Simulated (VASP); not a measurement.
## AlAs (gw): single point with PBEsol

AlAs (gw):

```
CELL_PARAMETERS angstrom
-0.01457 2.82339 2.85099
2.82339 -0.01457 2.85099
2.80883 2.80883 0.00000
ATOMIC_POSITIONS crystal
Al 0.99921 0.99921 0.00079
As 0.25079 0.25079 0.24921
```

- Program: VASP 6.6.1
- Task: single point
- Functional: PBEsol
- Potentials or basis: VASP PAW PBE potentials, release 64 (Al, As)
- Cutoff: 500 eV
- k mesh: 4 × 4 × 4
- Occupations: gaussian, width 0.01 eV
- Spin: no spin polarisation

| Item | Value |
| --- | --- |
| Pressure | 0.9 GPa |
| Largest force | 0.003 eV/Å |
| Band gap on the k mesh | 1.21 eV, indirect (least direct gap 1.88 eV) |

Forces on the atoms (eV/Å):
```
Al   0.000  0.000  0.003
As   0.000  0.000 -0.003
```

Stress tensor (GPa, compression positive):
```
1.13 0.54 0.00
0.54 1.13 0.00
0.00 0.00 0.58
```

Levels at points of the mesh, in eV from the valence-band top:
```
           k point  band 1  band 2  band 3  band 4  band 5  band 6  band 7  band 8  band 9
(0.00, 0.00, 0.00)  -11.94   -0.10   -0.09    0.00    1.88    4.10    4.18    4.22    8.61
(0.50, 0.00, 0.00)  -10.52   -5.69   -0.92   -0.81    2.03    4.51    4.62    7.52   10.95
(0.50, 0.50, 0.00)   -9.98   -5.56   -2.27   -2.15    1.25    2.20   10.18   10.21   11.53
(0.00, 0.00, 0.50)  -10.49   -5.66   -0.94   -0.89    1.94    4.49    4.53    7.46   10.95
(0.50, 0.00, 0.50)   -9.94   -5.50   -2.28   -2.28    1.21    2.10   10.08   10.25   11.61
```

It took 9 s on 1 thread of Intel(R) Xeon(R) Platinum 8259CL CPU @ 2.50GHz (Skylake/Cascade Lake), on a shared host, peak memory 0.16 GiB.

Caveat: the k points lie up to 0.48 Å⁻¹ apart; the PAW data sets were made with another functional, which shifts forces and pressure a little. A k mesh can miss the band edges.
